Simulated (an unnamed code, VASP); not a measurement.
# Two plane-wave programs on Sc2Cu3

Contents of INCAR:

```
PREC = Accurate ; ENCUT = 600
EDIFF = 1E-6 ; ISMEAR = 0
SIGMA = 0.1 ; LREAL = F
LASPH = T ; NELM = 100
ALGO = Normal ; ISIF = 3
LWAVE = F ; LCHARG = F
GGA = PE ; IBRION = 2
NSW = 90 ; EDIFFG = -0.04
```

File KPOINTS:

```
regular mesh
0
Gamma
  6 6 4
```

File POSCAR:

```
Sc2Cu3
1.0
    4.0301290500      0.0000000000      0.0000000000
   -2.0150645200      3.4901941400      0.0000000000
    0.0000000000      0.0000000000      4.9829074900
Sc Cu
2 3
Direct
    0.3333333300      0.6666666700      0.1664214400
    0.6666666700      0.3333333300      0.8335785600
    0.0000000000      0.0000000000      0.0000000000
    0.3333333300      0.6666666700      0.6439374700
    0.6666666700      0.3333333300      0.3560625300
```

Input for the unnamed code:

```yaml
crystal:
  lattice:
    - [4.03012905, 0.0, 0.0]
    - [-2.01506452, 3.49019414, 0.0]
    - [0.0, 0.0, 4.98290749]
  atoms:
    - { symbol: Sc, position: [0.33333333, 0.66666667, 0.16642144] }
    - { symbol: Sc, position: [0.66666667, 0.33333333, 0.83357856] }
    - { symbol: Cu, position: [0.0, 0.0, 0.0] }
    - { symbol: Cu, position: [0.33333333, 0.66666667, 0.64393747] }
    - { symbol: Cu, position: [0.66666667, 0.33333333, 0.35606253] }
basis:
  ecutwfc: 420
kpoints:
  mp_grid: { grid: [6, 6, 4] }
hamiltonian:
  xc: pbe
scf:
  occupations: { method: gaussian, width: 0.1 }
  lower_state_search: "off"
output:
  forces: true
  stress: true
  eigenvalues: true
relax:
  adjacent_minimum: "off"
  f_tol: 0.04
  max_steps: 70
  cell: { stress_tol: 0.4 }
```

Change from the starting cell: species swapped into the Ga3Pt2 type (P-3m1, No. 164).

Alike in both runs: task relaxation of cell and atoms; functional PBE; k mesh 6 × 6 × 4; occupations gaussian, width 0.1 eV; no spin polarisation.

|  | VASP | unnamed code |
| --- | --- | --- |
| version | VASP 6.6.1 | unnamed code |
| potentials or method | VASP PAW PBE potentials, release 64 (Sc_sv, Cu), cutoff 600 eV | scalar-relativistic, plane waves, PAW |
| valence electrons in the cell | 55 | 79 |

VASP gave:

| Item | Value |
| --- | --- |
| gap on the k mesh at the Fermi level, each at its own relaxed structure (eV) | none |
| relaxed volume (Å³/atom) | 18.84 |
| relaxed length of the cell vector where the two differ most in proportion (Å) | 5.471 |

Question: What did the unnamed code give for the same quantities?

Answer: gap on the k mesh at the Fermi level, each at its own relaxed structure (eV): none; relaxed volume (Å³/atom): 18.78; relaxed length of the cell vector where the two differ most in proportion (Å): 5.457.

A gap of «none» marks a metal or a gap that the smearing closes. VASP's potentials hold 55 valence electrons a cell and the unnamed code's 79, so a difference there can come from the potentials and not from the codes.

Noted on VASP's run: the volume moved by over 15 %.

Cost of the runs:

|  | unnamed code | VASP |
| --- | --- | --- |
| wall time | 77 s | not given |
| run on | 1 thread | 1 core |
| processor | AMD EPYC 7R43 (Zen 3) | AMD EPYC 9R14 (Zen 4) |
| launch command | `dft run input.yaml --threads 1 --pin off --max-ram 2560MiB --backend cpu --events-out ev --progress --plain --runs-dir out` | `mpirun -np 1 vasp_std > vasp.out` |

Each time is that of a single run on a shared host, so it is rough. The unnamed code's time covers its whole relaxation, of 10 steps. The unnamed code was a development build.
